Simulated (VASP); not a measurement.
# W3N4 (Pm-3m) in VASP: further runs

W3N4 is run at these levels: LDA; tasks: single point, relaxation of cell and atoms.

All numbers are computed with VASP 6.6.1; they aren't measurements. Logs are shortened: lines on timing, memory, paths and dates and some standing lists are left out, and cuts for length are marked.

## (1) The cell of the first run

The structure is cubic, space group Pm-3m (No. 221). Conventional cell: a = 4.157 Å, b = 4.157 Å, c = 4.157 Å, α = 90.00°, β = 90.00°, γ = 90.00°. Within 2.8 Å of W (site symmetry 4/mmm) lie 6 N at 2.08 Å. N (site symmetry m-3m) has 6 W at 2.08 Å within 2.8 Å. Within 2.8 Å of N (site symmetry 4/mmm) lie 4 W at 2.08 Å.

## (2) Single point, LDA

Contents of INCAR:

```
SYSTEM = W3N4
PREC = Accurate ; ENCUT = 520
EDIFF = 1E-6 ; ISMEAR = 0
SIGMA = 0.1 ; LREAL = .False.
LASPH = .True. ; NELM = 80
ALGO = Normal ; ISIF = 2
LWAVE = .False. ; LCHARG = .True.
LELF = .True. ; LVHAR = .True.
NBANDS = 40
```

Contents of KPOINTS:

```
regular mesh
0
Gamma
  8 8 8
  0 0 0
```

Contents of POSCAR:

```
W3N4
1.0
    4.1569984136      0.0000000000      0.0000000000
    0.0000000000      4.1569984136      0.0000000000
    0.0000000000      0.0000000000      4.1569984136
W N
3 4
Direct
    0.5000000000      0.5000000000      0.0000000000
    0.0000000000      0.5000000000      0.5000000000
    0.5000000000      0.0000000000      0.5000000000
    0.5000000000      0.5000000000      0.5000000000
    0.5000000000      0.0000000000      0.0000000000
    0.0000000000      0.5000000000      0.0000000000
    0.0000000000      0.0000000000      0.5000000000
```

Potentials or basis: VASP PAW LDA potentials, release 64 (W_sv, N).

On the command line:

```sh
> cat potpaw_LDA.64/W_sv/POTCAR potpaw_LDA.64/N/POTCAR > POTCAR
> mpirun -np 1 vasp_std > vasp.out
```

OUTCAR:

```text
SYSTEM = W3N4
   PREC = Accurate
   ENCUT = 520
   EDIFF = 1E-6
   ISMEAR = 0
   LREAL = .False.
   LASPH = .True.
   NELM = 80
   ISIF = 2

 ion  position               nearest neighbor table
   1  0.500  0.500  0.000-   4 2.08   5 2.08   6 2.08   4 2.08   5 2.08   6 2.08   3 2.94   3 2.94
                             3 2.94   2 2.94   3 2.94   2 2.94   2 2.94   2 2.94
   2  0.000  0.500  0.500-   4 2.08   6 2.08   7 2.08   6 2.08   7 2.08   4 2.08   3 2.94   3 2.94
                             1 2.94   1 2.94   3 2.94   1 2.94   1 2.94   3 2.94
   3  0.500  0.000  0.500-   4 2.08   5 2.08   7 2.08   5 2.08   4 2.08   7 2.08   2 2.94   1 2.94
                             2 2.94   1 2.94   1 2.94   2 2.94   1 2.94   2 2.94
   4  0.500  0.500  0.500-   1 2.08   2 2.08   3 2.08   1 2.08   3 2.08   2 2.08
   5  0.500  0.000  0.000-   1 2.08   3 2.08   3 2.08   1 2.08
   6  0.000  0.500  0.000-   1 2.08   2 2.08   2 2.08   1 2.08
   7  0.000  0.000  0.500-   2 2.08   3 2.08   2 2.08   3 2.08

  LATTYP: Found a simple cubic cell.
 ALAT       =     4.1569984136

  Lattice vectors:

 A1 = (   4.1569984136,   0.0000000000,   0.0000000000)
 A2 = (   0.0000000000,   4.1569984136,   0.0000000000)
 A3 = (   0.0000000000,   0.0000000000,   4.1569984136)

Analysis of symmetry for initial positions (statically):
=====================================================================
 Subroutine PRICEL returns:
 Original cell was already a primitive cell.

 Routine SETGRP: Setting up the symmetry group for a
 simple cubic supercell.

 Subroutine GETGRP returns: Found 48 space group operations
 (whereof 48 operations were pure point group operations)
 out of a pool of 48 trial point group operations.

The static configuration has the point symmetry O_h .

Analysis of symmetry for dynamics (positions and initial velocities):
=====================================================================
 Subroutine PRICEL returns:
 Original cell was already a primitive cell.

 Routine SETGRP: Setting up the symmetry group for a
 simple cubic supercell.

 Subroutine GETGRP returns: Found 48 space group operations
 (whereof 48 operations were pure point group operations)
 out of a pool of 48 trial point group operations.

The dynamic configuration has the point symmetry O_h .

 Subroutine INISYM returns: Found 48 space group operations
 (whereof 48 operations are pure point group operations),
 and found     1 'primitive' translations

[... 110 lines left out ...]
   ISIF   =      2    stress and relaxation
   ISYM   =      2    0-nonsym 1-usesym 2-fastsym
   POTIM  = 0.5000    time-step for ionic-motion
   TEBEG  =    0.0;   TEEND  =   0.0 temperature during run
   PSTRESS=    0.0 pullay stress
   NELECT =      62.0000    total number of electrons
   NUPDOWN=      -1.0000    fix difference up-down
   EMIN   =  10.00;   EMAX   =-10.00  energy-range for DOS
   EFERMI =   0.00;   METHOD = LEGACY
   ISMEAR =     0;   SIGMA  =   0.10  broadening in eV -4-tet -1-fermi 0-gaus
   EFERMI_NEDOS =   21; number of points for ismear=-14 and -15
   IALGO  =     38    algorithm
   IMIX   =      4    mixing-type and parameters
     AMIX     =   0.40;   BMIX     =  1.00
     AMIX_MAG =   1.60;   BMIX_MAG =  1.00
  volume/ion in A,a.u.               =      10.26        69.25
  Fermi-wavevector in a.u.,A,eV,Ry     =   1.558687  2.945491 33.055418  2.429505
  Thomas-Fermi vector in A             =   2.662155
   LORBIT       =      0    0 simple, 1 ext, 2 COOP (PROOUT), +10 PAW based schemes
   GGA     = CA    functional components
   LHFCALC =     F    Hartree Fock is set to
   AEXX    =    0.0000 exact exchange contribution
   IVDW    =     0    specifies the selected vdW correction
   LEPSILON=     F    determine dielectric tensor
   LRPA    =     F    only Hartree local field effects (RPA)
 non-spin polarized calculation
 Gauss-broadening in eV      SIGMA  =   0.10
  energy-cutoff  :      520.00
  volume of cell :       71.84
 maximum number of plane-waves:      1956
 NGX is ok and might be reduce to    32
   NGX = 15   NGY = 15   NGZ = 15

 number of electron      62.0000003 magnetization

 Free energy of the ion-electron system (eV)
  ---------------------------------------------------
  ext. energy  EPLUGINS =         0.00000000
  ---------------------------------------------------
  free energy    TOTEN  =       -80.62954962 eV

  energy without entropy =      -80.60177330  energy(sigma->0) =      -80.61566146

 E-fermi :  11.0529     XC(G=0): -13.5320

 val. band max:       11.0426123876   @ k =   0.5000   0.1250   0.1250
 cond. band min:      11.0666788673   @ k =   0.3750   0.3750   0.1250
 fundamental gap:      0.0240664797
 Fermi energy:        11.0529310515

 k-point     1 :       0.0000    0.0000    0.0000
  band No.  band energies     occupation
      1     -64.2679      2.00000
      2     -64.1863      2.00000
      3     -64.1863      2.00000
      4     -29.2199      2.00000
      5     -29.2199      2.00000
      6     -29.2199      2.00000
[... 1021 lines left out ...]
     39      15.4642      0.00000
     40      15.6196      0.00000

 [... further k-points ...]

------------------------ aborting loop because EDIFF is reached ----------------------------------------

  FORCE on cell =-STRESS in cart. coord.  units (eV):
  Direction    XX          YY          ZZ          XY          YZ          ZX
  --------------------------------------------------------------------------------------
  -------------------------------------------------------------------------------------
  Total        1.2508819      1.2508819      1.2508819      0.0000000      0.0000000      0.0000000
  in kB       27.8989151     27.8989151     27.8989151      0.0000000      0.0000000      0.0000000
  external PRESSURE =      27.8989151 kB  Pullay stress =       0.0000000 kB

 VOLUME and BASIS-vectors are now :
 -----------------------------------------------------------------------------
  energy-cutoff  :      520.00
  volume of cell :       71.84
      direct lattice vectors                 reciprocal lattice vectors
     4.156998414  0.000000000  0.000000000     0.240558187  0.000000000  0.000000000
     0.000000000  4.156998414  0.000000000     0.000000000  0.240558187  0.000000000
     0.000000000  0.000000000  4.156998414     0.000000000  0.000000000  0.240558187

 POSITION                                       TOTAL-FORCE (eV/Angst)
 -----------------------------------------------------------------------------------
      2.07850      2.07850      0.00000         0.000000      0.000000      0.000000
      0.00000      2.07850      2.07850         0.000000      0.000000      0.000000
      2.07850      0.00000      2.07850         0.000000      0.000000      0.000000
      2.07850      2.07850      2.07850         0.000000      0.000000      0.000000
      2.07850      0.00000      0.00000         0.000000      0.000000      0.000000
      0.00000      2.07850      0.00000         0.000000      0.000000      0.000000
      0.00000      0.00000      2.07850         0.000000      0.000000      0.000000
 -----------------------------------------------------------------------------------
    total drift:                                0.000000     -0.000000     -0.000000

  FREE ENERGIE OF THE ION-ELECTRON SYSTEM (eV)
  ---------------------------------------------------
  free  energy   TOTEN  =       -80.6295496199 eV

  energy  without entropy=      -80.6017732993  energy(sigma->0) =      -80.61566146
```

OSZICAR:

```text
N       E                     dE             d eps       ncg     rms          rms(c)
DAV:   1     0.738819473618E+03    0.73882E+03   -0.35728E+04  2872   0.177E+03
DAV:   2    -0.353564684392E+02   -0.77418E+03   -0.74425E+03  2968   0.542E+02
DAV:   3    -0.917269349410E+02   -0.56370E+02   -0.54336E+02  3320   0.139E+02
DAV:   4    -0.932774095994E+02   -0.15505E+01   -0.15174E+01  3448   0.216E+01
DAV:   5    -0.933039050545E+02   -0.26495E-01   -0.26473E-01  3208   0.269E+00    0.623E+01
DAV:   6    -0.817378863416E+02    0.11566E+02   -0.72263E+01  3192   0.446E+01    0.209E+01
DAV:   7    -0.809187787326E+02    0.81911E+00   -0.78886E+00  3120   0.133E+01    0.157E+01
DAV:   8    -0.806622530229E+02    0.25653E+00   -0.11229E+00  3488   0.622E+00    0.216E+00
DAV:   9    -0.806311176073E+02    0.31135E-01   -0.93569E-02  3320   0.174E+00    0.575E-01
DAV:  10    -0.806299642930E+02    0.11533E-02   -0.20138E-02  3312   0.759E-01    0.224E-01
DAV:  11    -0.806296465912E+02    0.31770E-03   -0.20080E-03  3248   0.256E-01    0.893E-02
DAV:  12    -0.806295480799E+02    0.98511E-04   -0.40678E-04  3336   0.135E-01    0.233E-02
DAV:  13    -0.806295510399E+02   -0.29600E-05   -0.41336E-05  3208   0.454E-02    0.266E-02
DAV:  14    -0.806295496446E+02    0.13953E-05   -0.65827E-06  3312   0.145E-02    0.212E-03
DAV:  15    -0.806295496199E+02    0.24764E-07   -0.48861E-07  1712   0.431E-03
   1 F= -.80629550E+02 E0= -.80615661E+02  d E =-.277763E-01
```

It took 32 s on 1 thread of Intel Xeon 6975P-C (Granite Rapids), shared host; peak memory 0.2 GiB.

What came out:

```
Free energy            : -80.6295 eV
Pressure               : 2.8 GPa
Band gap on the k mesh : zero (band 31 reaches 12.20 eV, above the bottom of band 32 at 9.73 eV)
```

Levels at points of the mesh, in eV from the Fermi level:
```csv
k point,band 29,band 30,band 31,band 32,band 33,band 34
"(0.00, 0.00, 0.00)",-2.15,-2.15,-2.15,-0.90,-0.90,-0.90
"(0.50, 0.00, 0.00)",-3.44,-1.76,-0.06,-0.03,-0.03,0.20
"(0.50, 0.50, 0.00)",-0.58,0.31,0.36,0.52,0.52,1.29
"(0.50, 0.50, 0.50)",1.15,1.15,1.15,1.72,1.72,1.72
```

Caveat: spin-orbit coupling is left out, which moves the levels of the heavy elements.

## (3) Relaxation of cell and atoms, LDA

Contents of INCAR:

```
PREC = Accurate
ENCUT = 600
EDIFF = 1E-7
ISMEAR = 0
SIGMA = 0.1
LREAL = False
LASPH = True
NELM = 100
ALGO = Normal
ISIF = 3
LWAVE = False
LCHARG = False
GGA = CA
IBRION = 2
NSW = 100
EDIFFG = -0.005
```

Contents of KPOINTS:

```
Automatic mesh
0
Gamma
  8 8 8
```

POSCAR, as its differences from that of step 2:

```diff
@@ -2,5 +2,5 @@
 1.0
-    4.1569984136      0.0000000000      0.0000000000
-    0.0000000000      4.1569984136      0.0000000000
-    0.0000000000      0.0000000000      4.1569984136
+    4.1579888689      0.0000000000      0.0000000000
+    0.0000000000      4.1579888689      0.0000000000
+    0.0000000000      0.0000000000      4.1579888689
 W N
```

Potentials or basis: VASP PAW LDA potentials, release 64 (W_sv, N).

On the command line:

```sh
> cat potpaw_LDA.64/W_sv/POTCAR potpaw_LDA.64/N/POTCAR > POTCAR
> mpirun -np 1 vasp_std > vasp.out
```

It took 97 s on 1 thread of Intel Xeon 6975P-C (Granite Rapids), shared host; peak memory 0.23 GiB.

The run converged. Its results:

- Free energy: -80.6354 eV
- Relaxed volume: 10.33 Å³/atom
- Relaxed cell: a = 4.167 Å, b = 4.167 Å, c = 4.167 Å, α = 90.00°, β = 90.00°, γ = 90.00°
- Space group after relaxing (to 0.05 Å): Pm-3m (No. 221)
- Energy gained by relaxing: 0.5 meV/atom
- Ionic steps: 3
- Pressure after relaxing: 0.0 GPa
- Band gap on the k mesh: zero (band 31 reaches 12.07 eV, above the bottom of band 32 at 9.64 eV)

Step by step:
```csv
step,energy change (eV),largest force (eV/Å),pressure (GPa),volume (Å³)
1,0.0000,0.0000,2.46,71.89
2,0.0201,0.0000,-6.19,73.54
3,-0.0035,0.0000,-0.02,72.34
```

Final structure:
```cif
data_structure
_symmetry_space_group_name_H-M 'P 1'
_symmetry_Int_Tables_number 1
_cell_length_a 4.1667
_cell_length_b 4.1667
_cell_length_c 4.1667
_cell_angle_alpha 90.000
_cell_angle_beta 90.000
_cell_angle_gamma 90.000
_cell_volume 72.34
loop_
_atom_site_label
_atom_site_type_symbol
_atom_site_fract_x
_atom_site_fract_y
_atom_site_fract_z
_atom_site_occupancy
W1 W 0.50000 0.50000 0.00000 1
W2 W 0.00000 0.50000 0.50000 1
W3 W 0.50000 0.00000 0.50000 1
N1 N 0.50000 0.50000 0.50000 1
N2 N 0.50000 0.00000 0.00000 1
N3 N 0.00000 0.50000 0.00000 1
N4 N 0.00000 0.00000 0.50000 1
```

Levels at points of the mesh, in eV from the Fermi level:
```tsv
k point	band 28	band 29	band 30	band 31	band 32	band 33	band 34	band 35
(0.00, 0.00, 0.00)	-3.43	-2.12	-2.12	-2.12	-0.89	-0.89	-0.89	-0.36
(0.50, 0.00, 0.00)	-3.62	-3.41	-1.74	-0.07	-0.03	-0.03	0.20	0.20
(0.50, 0.50, 0.00)	-1.48	-0.58	0.31	0.35	0.52	0.52	1.28	1.28
(0.50, 0.50, 0.50)	-2.86	1.13	1.13	1.13	1.70	1.70	1.70	2.66
```

Caveat: spin-orbit coupling is left out, which moves the levels of the heavy elements.
